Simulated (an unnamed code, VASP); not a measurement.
**Two plane-wave programs on LaSc**

```
Sc La
1.0
     3.40523    0.00000    0.00000
    -1.70261    2.94901    0.00000
     0.00000    0.00000   10.61952
Sc La
2 2
Direct
  0.33333 0.66667 0.25000
  0.66667 0.33333 0.75000
  0.00000 0.00000 0.00000
  0.00000 0.00000 0.50000
```

Alike in both runs: functional LDA; k mesh 6 × 6 × 2; no spin polarisation.

The unnamed code relaxed the structure, and its values are those at the end. VASP's run is a single point on that final structure, the one shown.

|  | VASP | unnamed code |
| --- | --- | --- |
| version | VASP 6.6.1 | unnamed code |
| potentials or method | VASP PAW LDA potentials, release 64 (Sc_sv, La) | PAW plane waves |
| plane-wave cutoff (eV) | 520 | 420 |
| occupations | fermi-dirac, width 0.1 eV | fermi-dirac |
| valence electrons in the cell | 44 | 44 |

|  | VASP | unnamed code | unnamed code less VASP |
| --- | --- | --- | --- |
| gap on the k mesh at the Fermi level (eV) | none | none | - |
| pressure (GPa) | 0.0 | 0.0 | +0.02 |

LDA's correlation is that of Perdew and Zunger in VASP and of Perdew and Wang (1992) in the unnamed code. A gap of «none» marks a metal or a gap that the smearing closes. The unnamed code's warnings: structure snapped to symmetry.

Spin-orbit coupling is off throughout.

How long it took:

- unnamed code: 13 s of wall time on 1 thread of an AMD EPYC 9R45 (Zen 5), started by `dft run input.yaml --threads 1 --pin off --max-ram 2560MiB --backend cpu --events-out ev --progress --plain --runs-dir out`.

Each run was timed once on a host shared with other jobs, which can slow it. The unnamed code's time covers its whole relaxation, of 11 steps. The unnamed code was a development build. These times show the scale of the cost.
